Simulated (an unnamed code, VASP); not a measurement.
## MoBrF3: VASP beside the unnamed code

The input INCAR:

```
SYSTEM = MoBrF3
PREC = Accurate
ENCUT = 600
EDIFF = 1E-6
ISMEAR = 0
SIGMA = 0.1
LREAL = .False.
LASPH = .True.
NELM = 150
ALGO = Normal
ISIF = 3
LWAVE = .False.
LCHARG = .False.
ISPIN = 2
MAGMOM = 1 0 0 0 0
LORBIT = 11
LMAXMIX = 4
GGA = PE
IBRION = 2
NSW = 90
EDIFFG = -0.04
```

KPOINTS

```
regular mesh
0
Gamma
  4 4 4
  0 0 0
```

POSCAR

```
MoBrF3
1.0
    4.1463478700      0.0000000000      0.0000000000
    0.0000000000      4.1463478700      0.0000000000
    0.0000000000      0.0000000000      4.1463478700
Mo Br F
1 1 3
Direct
    0.0000000000      0.0000000000      0.0000000000
    0.5000000000      0.5000000000      0.5000000000
    0.5000000000      0.5000000000      0.0000000000
    0.5000000000      0.0000000000      0.5000000000
    0.0000000000      0.5000000000      0.5000000000
```

Input for the unnamed code:

```yaml
crystal:
  lattice:
    - [4.14634787, 0.0, 0.0]
    - [0.0, 4.14634787, 0.0]
    - [0.0, 0.0, 4.14634787]
  atoms:
    - { symbol: Mo, position: [0.0, 0.0, 0.0], spin: 1.0 }
    - { symbol: Br, position: [0.5, 0.5, 0.5] }
    - { symbol: F, position: [0.5, 0.5, 0.0] }
    - { symbol: F, position: [0.5, 0.0, 0.5] }
    - { symbol: F, position: [0.0, 0.5, 0.5] }
basis:
  ecutwfc: 420
kpoints:
  mp_grid: { grid: [4, 4, 4] }
hamiltonian:
  xc: pbe
scf:
  occupations: { method: gaussian, width: 0.1 }
  lower_state_search: "off"
output:
  forces: true
  stress: true
  eigenvalues: true
  populations: true
magnetization:
  spin_polarized: true
relax:
  adjacent_minimum: "off"
  f_tol: 0.04
  max_steps: 70
  cell: { stress_tol: 0.4 }
```

Change from the starting cell: species swapped into the BaTiO3 type (Pm-3m, No. 221).

Alike in both runs: task relaxation of cell and atoms; functional PBE; k mesh 4 × 4 × 4; occupations gaussian, width 0.1 eV; collinear spin.

|  | VASP | unnamed code |
| --- | --- | --- |
| version | VASP 6.6.1 | unnamed code |
| potentials or method | VASP PAW PBE potentials, release 64 (Mo_sv, Br, F), cutoff 600 eV | scalar-relativistic, plane waves, PAW |
| valence electrons in the cell | 42 | 42 |

```csv
,VASP,unnamed code,unnamed code less VASP
"gap on the k mesh at the Fermi level, each at its own relaxed structure (eV)",none,none,-
net moment per atom (μB),0.70,0.70,0.000
size of the moment on the site where the two differ most (μB),0.66,0.54,-0.125
relaxed volume (Å³/atom),19.24,19.50,+0.262
relaxed cell length with the largest relative difference (Å),4.582,4.602,+0.0207
```

Site moments also hang on the region over which each program counts them. A gap of «none» marks a metal or a gap that the smearing closes.

The k mesh is coarse, so the values compare programs but aren't converged. Noted on VASP's run: the volume moved by over 15 %.

Cost of the runs:

- unnamed code: 14 s of wall time on 1 thread of an Intel Xeon 6975P-C (Granite Rapids), started by `dft run input.yaml --threads 1 --pin off --max-ram 2560MiB --backend cpu --events-out ev --progress --plain --runs-dir out`.

Each time is that of a single run on a host shared with other jobs, which can slow it. The unnamed code's time covers its whole relaxation, of 8 steps. The unnamed code was a development build.
